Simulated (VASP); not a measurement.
BP: single point with LDA

BP, a slab with vacuum:

```
CELL_PARAMETERS angstrom
3.06300 0.00000 0.00000
-1.53150 2.65264 0.00000
0.00000 0.00000 28.00000
ATOMIC_POSITIONS crystal
B 0.33333 0.66667 0.51020
P 0.66667 0.33333 0.48980
```

```yaml
Program: VASP 6.6.1
Task: single point
Functional: LDA
Potentials_or_basis: VASP PAW LDA potentials, release 64 (B, P)
Cutoff: 420 eV
k_mesh: 12 × 12 × 1
Occupations: gaussian, width 0.02 eV
Spin: no spin polarisation
Dipole_correction: yes
Further_INCAR_settings: ALGO = Normal; EDIFF = 1e-06; NBANDS = 11; NELMDL = -8
```

| Property | Result |
| --- | --- |
| Largest force | 2.254 eV/Å |
| Band gap on the k mesh | 1.10 eV (least direct gap 1.27 eV) |

Forces on the atoms (eV/Å):
```
B    0.000  0.000 -2.254
P    0.000  0.000  2.254
```

Levels at points of the mesh, in eV from the valence-band top:
```csv
k point,band 1,band 2,band 3,band 4,band 5,band 6,band 7,band 8
"(0.00, 0.00, 0.00)",-13.57,-4.42,0.00,0.00,2.33,4.98,5.23,5.62
"(0.50, 0.00, 0.00)",-10.20,-7.89,-2.35,-1.06,1.14,4.00,7.39,8.62
```

It took 39 s on 1 thread of Intel Xeon 8481C, with other jobs on the host, peak memory 0.22 GiB.
